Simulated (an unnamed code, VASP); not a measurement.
Al2Ru: VASP beside the unnamed code

```
Al Ru
1.0
    -1.56042    1.56042    4.22181
     1.56042   -1.56042    4.22181
     1.56042    1.56042   -4.22181
Al Ru
2 1
Direct
  0.65920 0.65920 0.00000
  0.34080 0.34080 0.00000
  0.00000 0.00000 0.00000
```

Alike in both runs: task single point; functional PBEsol; k mesh 18 × 18 × 18; occupations gaussian, width 0.05 eV; no spin polarisation.

|  | VASP | unnamed code |
| --- | --- | --- |
| version | VASP 6.6.1 | unnamed code |
| potentials or method | VASP PAW PBE potentials, release 64 (Al, Ru_pv) | scalar-relativistic, plane waves, PAW |
| plane-wave cutoff (eV) | 520 | 420 |
| valence electrons in the cell | 20 | 22 |

```tsv
	VASP	unnamed code	unnamed code less VASP
gap on the k mesh at the Fermi level (eV)	none	none	-
pressure (GPa)	-0.4	-0.4	-0.08
traceless stress, the component that is largest in VASP (GPa)	-0.40	-0.42	-0.024
rms of the force components (eV/Å)	0.021	0.021	+0.0003
```

VASP's potentials were made for PBE, not for PBEsol. Atom by atom the forces differ by 0.000 eV/Å (rms over components). A gap of «none» marks a metal or a gap that the smearing closes. VASP's potentials hold 20 valence electrons a cell and the unnamed code's 22, so a difference there can come from the potentials and not from the codes.

Cost of the runs:

- unnamed code: 8.8 s of wall time on 1 thread of an Intel Xeon 6975P-C (Granite Rapids), started by `dft run input.yaml --threads 1 --pin off --max-ram 2560MiB --backend cpu --events-out ev --progress --plain --runs-dir out`.

Each run was timed once on a shared host, so it is rough. A run may also have computed things that aren't shown. The unnamed code was a development build.
